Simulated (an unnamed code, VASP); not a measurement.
## TiAl in VASP and in the unnamed code

Contents of POSCAR:

```
TiAl
1.0
    2.8672622300      0.0000000000      0.0000000000
   -1.4336311200      2.4831219300      0.0000000000
    0.0000000000      0.0000000000      4.6780830000
Ti Al
1 1
Direct
    0.0000000000      0.0000000000      0.0000000000
    0.3333333300      0.6666666700      0.5000000000
```

File INCAR.step1:

```
SYSTEM = TiAl
PREC = Accurate
ENCUT = 600
ISMEAR = 0
SIGMA = 0.1
LREAL = .FALSE.
LASPH = .TRUE.
NELM = 80
GGA = PE
ALGO = Normal
EDIFF = 1E-4
LWAVE = .TRUE.
LCHARG = .FALSE.
```

Contents of INCAR.step2:

```
SYSTEM = TiAl
PREC = Accurate
ENCUT = 600
EDIFF = 1E-7
ISMEAR = 0
SIGMA = 0.1
LREAL = .FALSE.
LASPH = .TRUE.
NELM = 80
ALGO = Normal
ISIF = 3
LWAVE = .FALSE.
LCHARG = .FALSE.
METAGGA = R2SCAN
LMIXTAU = .TRUE.
IBRION = 2
NSW = 100
EDIFFG = -0.002
ISTART = 1
```

KPOINTS

```
regular mesh
0
G
  18 18 10
  0 0 0
```

Input for the unnamed code:

```yaml
crystal:
  lattice:
    - [2.86726223, 0.0, 0.0]
    - [-1.43363112, 2.48312193, 0.0]
    - [0.0, 0.0, 4.678083]
  atoms:
    - { symbol: Ti, position: [0.0, 0.0, 0.0] }
    - { symbol: Al, position: [0.33333333, 0.66666667, 0.5] }
basis:
  ecutwfc: 500
kpoints:
  mp_grid: { grid: [18, 18, 10] }
hamiltonian:
  xc: r2scan
  pseudopotentials: { kind: paw, paw: { folder: soft_1 } }
scf:
  occupations: { method: gaussian, width: 0.1 }
output:
  forces: true
  stress: true
  eigenvalues: true
  write_density: true
  write_potential: true
  elf: true
  volumetric_format: npy
relax:
  adjacent_minimum: "off"
  f_tol: 0.002
  max_steps: 80
  cell: { stress_tol: 0.02 }
```

Alike in both runs: task relaxation of cell and atoms; functional r2SCAN; k mesh 18 × 18 × 10; occupations gaussian, width 0.1 eV; no spin polarisation.

```csv
,VASP,unnamed code
version,VASP 6.6.1,unnamed code
potentials or method,"VASP PAW PBE potentials, release 64 (Ti_sv, Al)","scalar-relativistic, plane waves, PAW"
plane-wave cutoff (eV),600,500
valence electrons in the cell,15,15
```

|  | VASP | unnamed code | unnamed code less VASP |
| --- | --- | --- | --- |
| gap on the k mesh at the Fermi level, each at its own relaxed structure (eV) | none | none | - |
| relaxed volume (Å³/atom) | 16.52 | 16.51 | -0.015 |
| relaxed length of the cell vector where the two differ most in proportion (Å) | 2.870 | 2.868 | -0.0013 |

VASP's potentials were made for PBE, not for r2SCAN. A gap of «none» marks a metal or a gap that the smearing closes.

How long it took:

|  | VASP | unnamed code |
| --- | --- | --- |
| wall time | not given | 23 s |
| run on | 1 core | 2 threads |
| processor | Intel Xeon 6975P-C (Granite Rapids) | Intel Xeon 6975P-C (Granite Rapids) |
| launch command | `mpirun -np 1 vasp_std > vasp.out` | `dft run input.yaml --threads 2 --pin off --max-ram 5120MiB --backend cpu --events-out ev --progress --plain --runs-dir out` |

Each run was timed once on a shared host, so it is rough. The unnamed code's time covers its whole relaxation, of 5 steps. The unnamed code was a development build.
